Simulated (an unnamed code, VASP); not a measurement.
# Two plane-wave programs on Si

```xyz
2
Lattice="0.0428 2.7498 2.7498 2.7498 0.0428 2.7498 2.7498 2.7498 0.0428" Properties=species:S:1:pos:R:3 pbc="T T T"
Si    0.0054    0.0054    0.0054
Si    1.3802    1.3802    1.3802
```

Alike in both runs: task single point; functional PBEsol; k mesh 9 × 9 × 9; no spin polarisation.

|  | VASP | unnamed code |
| --- | --- | --- |
| version | VASP 6.6.1 | unnamed code |
| potentials or method | VASP PAW PBE potentials, release 64 (Si) | scalar-relativistic, plane waves, PAW |
| plane-wave cutoff (eV) | 500 | 600 |
| occupations | gaussian, width 0.01 eV | fixed |
| valence electrons in the cell | 8 | 8 |

```tsv
	VASP	unnamed code	unnamed code less VASP
gap on the k mesh at the Fermi level (eV)	0.39	0.40	+0.006
least direct gap on the mesh (eV)	2.18	2.19	+0.002
pressure (GPa)	-1.0	-1.1	-0.11
traceless stress, the component that is largest in VASP (GPa)	-1.16	-1.15	+0.011
```

VASP's potentials were made for PBE, not for PBEsol.

Run times:

|  | VASP | unnamed code |
| --- | --- | --- |
| wall time | not given | 2.3 s |
| run on | 1 core | 4 threads |
| processor | Intel Xeon 8259CL | Intel Xeon Platinum 8259CL (Skylake/Cascade Lake) |
| launch command | `mpirun -np 1 vasp_std > vasp.out` | `dft run input.yaml --threads 4 --pin off --max-ram 8192MiB --backend cpu --events-out ev --progress --plain --runs-dir out` |

Each run was timed once on a shared host, so it is rough. A time includes anything else that the run computed. The unnamed code was a development build. These times show the scale of the cost.
